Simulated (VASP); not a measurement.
# Ge (Fd-3m) in VASP: further runs

Ge is run at these levels: r2SCAN; tasks: single point.

All numbers are computed with VASP 6.6.1; they aren't measurements. Logs are shortened: lines on timing, memory, paths and dates and some standing lists are left out, and cuts for length are marked.

## 1. The cell of the first run

Symmetry: Fd-3m, No. 227, cubic system. Conventional cell: a = 5.463 Å, b = 5.463 Å, c = 5.463 Å, α = 90.00°, β = 90.00°, γ = 90.00°. Within 3.1 Å of Ge (site symmetry -43m) lie 4 Ge at 2.37 Å.

## 2. Single point, r2SCAN

POSCAR reads:

```
Ge
1.0
    0.0000000000      2.7312825750      2.7312825750
    2.7312825750      0.0000000000      2.7312825750
    2.7312825750      2.7312825750      0.0000000000
Ge
2
Direct
    0.0000000000      0.0000000000      0.0000000000
    0.2500000000      0.2500000000      0.2500000000
```

INCAR.step1 reads:

```
ALGO = Normal
EDIFF = 1E-5
ENCUT = 550
GGA = PE
GGA_COMPAT = False
ISMEAR = 0
LASPH = True
LCHARG = False
LREAL = False
LWAVE = True
NBANDS = 21
NELM = 120
PREC = Accurate
SIGMA = 0.01
```

INCAR.step2 reads:

```
ALGO = Normal
EDIFF = 1E-6
ENCUT = 550
GGA_COMPAT = False
ISIF = 2
ISMEAR = 0
ISTART = 1
LASPH = True
LCHARG = True
LELF = True
LMIXTAU = True
LREAL = False
LVHAR = True
LWAVE = False
METAGGA = R2SCAN
NBANDS = 21
NELM = 120
PREC = Accurate
SIGMA = 0.01
```

KPOINTS reads:

```
k-points
0
Gamma
  6 6 6
```

Potentials or basis: VASP PAW PBE potentials, release 64 (Ge_d).

Started as:

```sh
$ cat potpaw_PBE.64/Ge_d/POTCAR > POTCAR
$ cp INCAR.step1 INCAR
$ mpirun -np 1 vasp_std > vasp.out
$ cp INCAR.step2 INCAR
$ mpirun -np 1 vasp_std > vasp.out
```

OUTCAR:

```text
EDIFF = 1E-6
   ENCUT = 550
   ISIF = 2
   ISMEAR = 0
   ISTART = 1
   LASPH = True
   LREAL = False
   METAGGA = R2SCAN
   NELM = 120
   PREC = Accurate

 ion  position               nearest neighbor table
   1  0.000  0.000  0.000-   2 2.37   2 2.37   2 2.37   2 2.37
   2  0.250  0.250  0.250-   1 2.37   1 2.37   1 2.37   1 2.37

  LATTYP: Found a face centered cubic cell.
 ALAT       =     5.4625651500

  Lattice vectors:

 A1 = (   0.0000000000,   2.7312825750,   2.7312825750)
 A2 = (   2.7312825750,   0.0000000000,   2.7312825750)
 A3 = (   2.7312825750,   2.7312825750,   0.0000000000)

Analysis of symmetry for initial positions (statically):
=====================================================================
 Subroutine PRICEL returns:
 Original cell was already a primitive cell.

 Routine SETGRP: Setting up the symmetry group for a
 face centered cubic supercell.

 Subroutine GETGRP returns: Found 48 space group operations
 (whereof 24 operations were pure point group operations)
 out of a pool of 48 trial point group operations.

The static configuration has the point symmetry T_d .
 The point group associated with its full space group is O_h .

Analysis of symmetry for dynamics (positions and initial velocities):
=====================================================================
 Subroutine PRICEL returns:
 Original cell was already a primitive cell.

 Routine SETGRP: Setting up the symmetry group for a
 face centered cubic supercell.

 Subroutine GETGRP returns: Found 48 space group operations
 (whereof 24 operations were pure point group operations)
 out of a pool of 48 trial point group operations.

The dynamic configuration has the point symmetry T_d .
 The point group associated with its full space group is O_h .

 Subroutine INISYM returns: Found 48 space group operations
 (whereof 24 operations are pure point group operations),
 and found     1 'primitive' translations

----------------------------------------------------------------------------------------

                                     Primitive cell

  volume of cell :      40.7502

  direct lattice vectors                    reciprocal lattice vectors
     0.000000000  2.731282575  2.731282575    -0.183064178  0.183064178  0.183064178
     2.731282575  0.000000000  2.731282575     0.183064178 -0.183064178  0.183064178
     2.731282575  2.731282575  0.000000000     0.183064178  0.183064178 -0.183064178
[... 71 lines left out ...]
   LSORBIT =      F    spin-orbit coupling
   LASPH  =      T    aspherical Exc in radial PAW
   ENCUT  =  550.0 eV  40.42 Ry    6.36 a.u.   7.39  7.39  7.39*2*pi/ulx,y,z
   NELM   =    120;   NELMIN=  2; NELMDL=  0     # of ELM steps
   EDIFF  = 0.1E-05   stopping-criterion for ELM
   LREAL  =      F    real-space projection
   EDIFFG = 0.1E-04   stopping-criterion for IOM
   NSW    =      0    number of steps for IOM
   IBRION =     -1    ionic relax: 0-MD 1-quasi-New 2-CG
   NFREE  =      0    steps in history (QN), initial steepest desc. (CG)
   ISIF   =      2    stress and relaxation
   ISYM   =      2    0-nonsym 1-usesym 2-fastsym
   POTIM  = 0.5000    time-step for ionic-motion
   TEBEG  =    0.0;   TEEND  =   0.0 temperature during run
   PSTRESS=    0.0 pullay stress
   NELECT =      28.0000    total number of electrons
   NUPDOWN=      -1.0000    fix difference up-down
   EMIN   =  10.00;   EMAX   =-10.00  energy-range for DOS
   EFERMI =   0.00;   METHOD = LEGACY
   ISMEAR =     0;   SIGMA  =   0.01  broadening in eV -4-tet -1-fermi 0-gaus
   EFERMI_NEDOS =   21; number of points for ismear=-14 and -15
   IALGO  =     38    algorithm
   IMIX   =      4    mixing-type and parameters
     AMIX     =   0.40;   BMIX     =  1.00
     AMIX_MAG =   1.60;   BMIX_MAG =  1.00
  volume/ion in A,a.u.               =      20.38       137.50
  Fermi-wavevector in a.u.,A,eV,Ry     =   1.444611  2.729919 28.394006  2.086901
  Thomas-Fermi vector in A             =   2.562886
   LORBIT       =      0    0 simple, 1 ext, 2 COOP (PROOUT), +10 PAW based schemes
   METAGGA = R2SCAN    functional components
   LHFCALC =     F    Hartree Fock is set to
   AEXX    =    0.0000 exact exchange contribution
   IVDW    =     0    specifies the selected vdW correction
   LEPSILON=     F    determine dielectric tensor
   LRPA    =     F    only Hartree local field effects (RPA)
 non-spin polarized calculation
 Gauss-broadening in eV      SIGMA  =   0.01
  energy-cutoff  :      550.00
  volume of cell :       40.75
 maximum number of plane-waves:      1243
 NGX is ok and might be reduce to    30

 number of electron      27.9999973 magnetization

 Free energy of the ion-electron system (eV)
  ---------------------------------------------------
  ext. energy  EPLUGINS =         0.00000000
  ---------------------------------------------------
  free energy    TOTEN  =       -27.55595695 eV

  energy without entropy =      -27.55595695  energy(sigma->0) =      -27.55595695

 E-fermi :   5.9759     XC(G=0): -11.3771

 val. band max:        5.9084886772   @ k =   0.0000   0.0000   0.0000
 cond. band min:       6.6287062891   @ k =   0.3333   0.3333   0.0000
 fundamental gap:      0.7202176119
 Fermi energy:         5.9759415174

 k-point     1 :       0.0000    0.0000    0.0000
  band No.  band energies     occupation
      1     -19.7718      2.00000
      2     -19.7718      2.00000
      3     -19.7718      2.00000
      4     -19.7236      2.00000
      5     -19.7236      2.00000
      6     -19.4398      2.00000
[... 373 lines left out ...]
     20      18.4771      0.00000
     21      20.3946      0.00000

------------------------ aborting loop because EDIFF is reached ----------------------------------------

  FORCE on cell =-STRESS in cart. coord.  units (eV):
  Direction    XX          YY          ZZ          XY          YZ          ZX
  --------------------------------------------------------------------------------------
  -------------------------------------------------------------------------------------
  Total        2.7547395      2.7547395      2.7547395     -0.0000000      0.0000000     -0.0000000
  in kB      108.3081690    108.3081690    108.3081690     -0.0000000      0.0000000     -0.0000000
  external PRESSURE =     108.3081690 kB  Pullay stress =       0.0000000 kB

 VOLUME and BASIS-vectors are now :
 -----------------------------------------------------------------------------
  energy-cutoff  :      550.00
  volume of cell :       40.75
      direct lattice vectors                 reciprocal lattice vectors
     0.000000000  2.731282575  2.731282575    -0.183064178  0.183064178  0.183064178
     2.731282575  0.000000000  2.731282575     0.183064178 -0.183064178  0.183064178
     2.731282575  2.731282575  0.000000000     0.183064178  0.183064178 -0.183064178

 POSITION                                       TOTAL-FORCE (eV/Angst)
 -----------------------------------------------------------------------------------
      0.00000      0.00000      0.00000        -0.000000      0.000000      0.000000
      1.36564      1.36564      1.36564         0.000000     -0.000000     -0.000000
 -----------------------------------------------------------------------------------
    total drift:                                0.000000      0.000000      0.000000

  FREE ENERGIE OF THE ION-ELECTRON SYSTEM (eV)
  ---------------------------------------------------
  free  energy   TOTEN  =       -27.5559569458 eV

  energy  without entropy=      -27.5559569458  energy(sigma->0) =      -27.55595695
```

Run time: 79 s. Hardware: 1 thread of Intel Xeon 8481C, shared host; peak memory 0.17 GiB.

What came out:

| Property | Result |
| --- | --- |
| Free energy | -27.5560 eV |
| Pressure | 10.8 GPa |
| Band gap on the k mesh | 0.72 eV (least direct gap 1.46 eV) |

Caveat: the cell stands under pressure; the PAW data sets were made with another functional, which shifts forces and pressure a little. r2SCAN opens gaps a little over a GGA but as a rule still falls short of measured ones.

## 3. Single point, r2SCAN

This run uses another cell than the first one, of 23.20 Å³/atom.

POSCAR reads:

```
Ge
1.0
    0.0000000000      2.8522904818      2.8522904818
    2.8522904818      0.0000000000      2.8522904818
    2.8522904818      2.8522904818      0.0000000000
Ge
2
Direct
    0.0000000000      0.0000000000      0.0000000000
    0.2500000000      0.2500000000      0.2500000000
```

INCAR.step1 reads:

```
SYSTEM = Ge
ALGO = Normal
EDIFF = 1E-5
ENCUT = 550
GGA = PE
GGA_COMPAT = .FALSE.
ISMEAR = 0
LASPH = .TRUE.
LCHARG = .FALSE.
LREAL = .FALSE.
LWAVE = .TRUE.
NBANDS = 21
NELM = 120
PREC = Accurate
SIGMA = 0.01
```

INCAR.step2 reads:

```
SYSTEM = Ge
ALGO = Normal
EDIFF = 1E-6
ENCUT = 550
GGA_COMPAT = .FALSE.
ISIF = 2
ISMEAR = 0
ISTART = 1
LASPH = .TRUE.
LCHARG = .FALSE.
LMIXTAU = .TRUE.
LREAL = .FALSE.
LWAVE = .FALSE.
METAGGA = R2SCAN
NBANDS = 21
NELM = 120
PREC = Accurate
SIGMA = 0.01
```

KPOINTS reads:

```
k-points
0
G
  6 6 6
  0 0 0
```

Potentials or basis: VASP PAW PBE potentials, release 64 (Ge_d).

Started as:

```sh
$ cat potpaw_PBE.64/Ge_d/POTCAR > POTCAR
$ cp INCAR.step1 INCAR
$ mpirun -np 1 vasp_std > vasp.out
$ cp INCAR.step2 INCAR
$ mpirun -np 1 vasp_std > vasp.out
```

OUTCAR:

```text
SYSTEM = Ge
   EDIFF = 1E-6
   ENCUT = 550
   ISIF = 2
   ISMEAR = 0
   ISTART = 1
   LASPH = .TRUE.
   LREAL = .FALSE.
   METAGGA = R2SCAN
   NELM = 120
   PREC = Accurate

 ion  position               nearest neighbor table
   1  0.000  0.000  0.000-   2 2.47   2 2.47   2 2.47   2 2.47
   2  0.250  0.250  0.250-   1 2.47   1 2.47   1 2.47   1 2.47

  LATTYP: Found a face centered cubic cell.
 ALAT       =     5.7045809636

  Lattice vectors:

 A1 = (   0.0000000000,   2.8522904818,   2.8522904818)
 A2 = (   2.8522904818,   0.0000000000,   2.8522904818)
 A3 = (   2.8522904818,   2.8522904818,   0.0000000000)

Analysis of symmetry for initial positions (statically):
=====================================================================
 Subroutine PRICEL returns:
 Original cell was already a primitive cell.

 Routine SETGRP: Setting up the symmetry group for a
 face centered cubic supercell.

 Subroutine GETGRP returns: Found 48 space group operations
 (whereof 24 operations were pure point group operations)
 out of a pool of 48 trial point group operations.

The static configuration has the point symmetry T_d .
 The point group associated with its full space group is O_h .

Analysis of symmetry for dynamics (positions and initial velocities):
=====================================================================
 Subroutine PRICEL returns:
 Original cell was already a primitive cell.

 Routine SETGRP: Setting up the symmetry group for a
 face centered cubic supercell.

 Subroutine GETGRP returns: Found 48 space group operations
 (whereof 24 operations were pure point group operations)
 out of a pool of 48 trial point group operations.

The dynamic configuration has the point symmetry T_d .
 The point group associated with its full space group is O_h .

 Subroutine INISYM returns: Found 48 space group operations
 (whereof 24 operations are pure point group operations),
 and found     1 'primitive' translations

[... 101 lines left out ...]
   EFERMI_NEDOS =   21; number of points for ismear=-14 and -15
   IALGO  =     38    algorithm
   IMIX   =      4    mixing-type and parameters
     AMIX     =   0.40;   BMIX     =  1.00
     AMIX_MAG =   1.60;   BMIX_MAG =  1.00
  volume/ion in A,a.u.               =      23.20       156.59
  Fermi-wavevector in a.u.,A,eV,Ry     =   1.383324  2.614102 26.035890  1.913584
  Thomas-Fermi vector in A             =   2.507932
   LORBIT       =      0    0 simple, 1 ext, 2 COOP (PROOUT), +10 PAW based schemes
   METAGGA = R2SCAN    functional components
   LHFCALC =     F    Hartree Fock is set to
   AEXX    =    0.0000 exact exchange contribution
   IVDW    =     0    specifies the selected vdW correction
   LEPSILON=     F    determine dielectric tensor
   LRPA    =     F    only Hartree local field effects (RPA)
 non-spin polarized calculation
 Gauss-broadening in eV      SIGMA  =   0.01
  energy-cutoff  :      550.00
  volume of cell :       46.41
 maximum number of plane-waves:      1380
   NGX = 15   NGY = 15   NGZ = 15

 number of electron      28.0000027 magnetization

 Free energy of the ion-electron system (eV)
  ---------------------------------------------------
  ext. energy  EPLUGINS =         0.00000000
  ---------------------------------------------------
  free energy    TOTEN  =       -27.70340262 eV

  energy without entropy =      -27.70340262  energy(sigma->0) =      -27.70340262

 E-fermi :   4.6517     XC(G=0): -10.6861

 val. band max:        4.5685046751   @ k =   0.0000   0.0000   0.0000
 cond. band min:       4.7381559026   @ k =   0.0000   0.0000   0.0000
 fundamental gap:      0.1696512275
 Fermi energy:         4.6516772138

 k-point     1 :       0.0000    0.0000    0.0000
  band No.  band energies     occupation
      1     -20.8911      2.00000
      2     -20.8911      2.00000
      3     -20.8911      2.00000
      4     -20.8538      2.00000
      5     -20.8538      2.00000
      6     -20.6496      2.00000
[... 373 lines left out ...]
     20      16.0554      0.00000
     21      18.0663      0.00000

------------------------ aborting loop because EDIFF is reached ----------------------------------------

  FORCE on cell =-STRESS in cart. coord.  units (eV):
  Direction    XX          YY          ZZ          XY          YZ          ZX
  --------------------------------------------------------------------------------------
  -------------------------------------------------------------------------------------
  Total       -0.3151326     -0.3151326     -0.3151326      0.0000000      0.0000000      0.0000000
  in kB      -10.8790913    -10.8790913    -10.8790913      0.0000000      0.0000000      0.0000000
  external PRESSURE =     -10.8790913 kB  Pullay stress =       0.0000000 kB

 VOLUME and BASIS-vectors are now :
 -----------------------------------------------------------------------------
  energy-cutoff  :      550.00
  volume of cell :       46.41
      direct lattice vectors                 reciprocal lattice vectors
     0.000000000  2.852290482  2.852290482    -0.175297714  0.175297714  0.175297714
     2.852290482  0.000000000  2.852290482     0.175297714 -0.175297714  0.175297714
     2.852290482  2.852290482  0.000000000     0.175297714  0.175297714 -0.175297714

 POSITION                                       TOTAL-FORCE (eV/Angst)
 -----------------------------------------------------------------------------------
      0.00000      0.00000      0.00000        -0.000000     -0.000000      0.000000
      1.42615      1.42615      1.42615         0.000000      0.000000     -0.000000
 -----------------------------------------------------------------------------------
    total drift:                               -0.000000      0.000000      0.000000

  FREE ENERGIE OF THE ION-ELECTRON SYSTEM (eV)
  ---------------------------------------------------
  free  energy   TOTEN  =       -27.7034026225 eV

  energy  without entropy=      -27.7034026225  energy(sigma->0) =      -27.70340262
```

OSZICAR.step1:

```text
N       E                     dE             d eps       ncg     rms          rms(c)
DAV:   1     0.192245772625E+03    0.19225E+03   -0.15013E+04   756   0.370E+03
DAV:   2     0.194461010878E+02   -0.17280E+03   -0.16786E+03   677   0.633E+02
DAV:   3    -0.813239676900E+01   -0.27578E+02   -0.27409E+02   762   0.148E+02
DAV:   4    -0.905132769241E+01   -0.91893E+00   -0.91839E+00   787   0.314E+01
DAV:   5    -0.906714923703E+01   -0.15822E-01   -0.15821E-01   732   0.452E+00    0.312E+00
DAV:   6    -0.901168048030E+01    0.55469E-01   -0.21452E-02   772   0.146E+00    0.185E+00
DAV:   7    -0.898264729480E+01    0.29033E-01   -0.47252E-02   743   0.197E+00    0.149E-01
DAV:   8    -0.898446711824E+01   -0.18198E-02   -0.60002E-03   727   0.952E-01    0.425E-02
DAV:   9    -0.898463383468E+01   -0.16672E-03   -0.23325E-04   762   0.207E-01    0.157E-02
DAV:  10    -0.898465728226E+01   -0.23448E-04   -0.42670E-05   609   0.740E-02    0.607E-03
DAV:  11    -0.898465944918E+01   -0.21669E-05   -0.89098E-06   536   0.512E-02
   1 F= -.89846594E+01 E0= -.89846237E+01  d E =-.714177E-04
```

It took 67 s on 1 thread of Intel Xeon 8481C, shared host; peak memory 0.18 GiB.

Results:

```yaml
Free_energy: -27.7034 eV
Pressure: -1.1 GPa
Band_gap_on_the_k_mesh: 0.17 eV
```

Levels at points of the mesh, in eV from the valence-band top:
| k point | band 10 | band 11 | band 12 | band 13 | band 14 | band 15 | band 16 | band 17 | band 18 | band 19 |
| --- | --- | --- | --- | --- | --- | --- | --- | --- | --- | --- |
| (0.00, 0.00, 0.00) | -25.20 | -13.11 | 0.00 | 0.00 | 0.00 | 0.17 | 2.70 | 2.70 | 2.70 | 6.99 |
| (0.50, 0.00, 0.00) | -25.18 | -10.98 | -7.75 | -1.45 | -1.45 | 0.36 | 3.98 | 3.98 | 7.63 | 11.03 |
| (0.50, 0.50, 0.00) | -25.16 | -9.12 | -9.12 | -3.14 | -3.14 | 1.00 | 1.00 | 9.89 | 9.89 | 12.08 |

Caveat: the PAW data sets were made with another functional, which shifts forces and pressure a little. A k mesh can miss the band edges.
